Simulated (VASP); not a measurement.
# Al32H (a cell with a defect): single point with PBE

System: Al32H (a cell with a defect).

```xyz
33
Lattice="8.1000 0.0000 0.0000 0.0000 8.1000 0.0000 0.0000 0.0000 8.1000" Properties=species:S:1:pos:R:3 pbc="T T T"
Al    4.0974    0.0004    0.0001
Al    6.0750    2.0355    0.0000
Al    6.0750    0.0001    2.0354
Al   -0.0469    0.0004    0.0001
Al    2.0249    2.0714    0.0001
Al    4.0604    4.0499    0.0000
Al    6.0750    6.0647    0.0000
Al    2.0249    0.0004    2.0720
Al    4.0472    2.0221    2.0221
Al    6.0750    4.0499    2.0321
Al    4.0604    0.0001    4.0500
Al    6.0750    2.0320    4.0500
Al    6.0750    0.0001    6.0646
Al   -0.0104    4.0499    0.0000
Al    2.0249    6.0270    0.0001
Al    0.0029    2.0221    2.0221
Al    2.0250    4.0499    2.0354
Al    4.0472    6.0777    2.0222
Al   -0.0104    0.0000    4.0500
Al    2.0250    2.0355    4.0500
Al    4.0571    4.0499    4.0500
Al    6.0750    6.0678    4.0500
Al    2.0249    0.0004    6.0278
Al    4.0472    2.0221    6.0778
Al    6.0750    4.0499    6.0679
Al    0.0028    6.0777    2.0222
Al   -0.0071    4.0499    4.0500
Al    2.0250    6.0647    4.0500
Al    0.0029    2.0221    6.0778
Al    2.0250    4.0499    6.0646
Al    4.0473    6.0777    6.0778
Al    0.0028    6.0777    6.0778
H     2.0293   -0.0135    8.0981
```

```json
{"Program": "VASP 6.6.1", "Task": "single point", "Functional": "PBE", "Potentials or basis": "VASP PAW PBE potentials, release 64 (Al, H)", "Cutoff": "400 eV", "k mesh": "3 × 3 × 3", "Occupations": "fermi-dirac, width 0.05 eV", "Spin": "no spin polarisation", "Dipole correction": "no", "Further INCAR settings": "LREAL = Auto; ALGO = Normal; EDIFF = 1e-06; NBANDS = 70"}
```

- Pressure: 0.1 GPa
- Largest force: 0.006 eV/Å
- Band gap on the k mesh: zero (an odd number of electrons rules out a gap without spin polarisation)

Forces in eV/Å, atoms in the order of the input:
```
Al   0.000 -0.001  0.000
Al   0.000  0.004  0.000
Al   0.000  0.000  0.004
Al   0.001  0.000  0.000
Al   0.000 -0.002  0.000
Al   0.002  0.000  0.000
Al   0.000 -0.004  0.000
Al   0.000 -0.001 -0.001
Al  -0.002 -0.002 -0.002
Al   0.000  0.000  0.003
Al   0.002  0.000  0.000
Al   0.000  0.003  0.000
Al   0.000  0.000 -0.004
Al  -0.002  0.000  0.000
Al   0.000 -0.002  0.000
Al   0.002 -0.002 -0.002
Al   0.000  0.000  0.004
Al  -0.002  0.002 -0.002
Al  -0.002  0.000  0.000
Al   0.000  0.004  0.000
Al   0.002  0.000  0.000
Al   0.000 -0.003  0.000
Al   0.000 -0.001  0.000
Al  -0.002 -0.002  0.002
Al   0.000  0.000 -0.003
Al   0.002  0.002 -0.002
Al  -0.002  0.000  0.000
Al   0.000 -0.004  0.000
Al   0.002 -0.002  0.002
Al   0.000  0.000 -0.004
Al  -0.002  0.002  0.002
Al   0.002  0.002  0.002
H   -0.002  0.005  0.001
```

Levels at points of the mesh, in eV from the Fermi level:
| k point | band 46 | band 47 | band 48 | band 49 | band 50 | band 51 |
| --- | --- | --- | --- | --- | --- | --- |
| (0.00, 0.00, 0.00) | -0.71 | 0.23 | 0.23 | 0.28 | 0.28 | 0.28 |

Run time: 12 min on 1 thread of Oxide Virtual Turin-like Processor, on a shared host, peak memory 0.46 GiB.
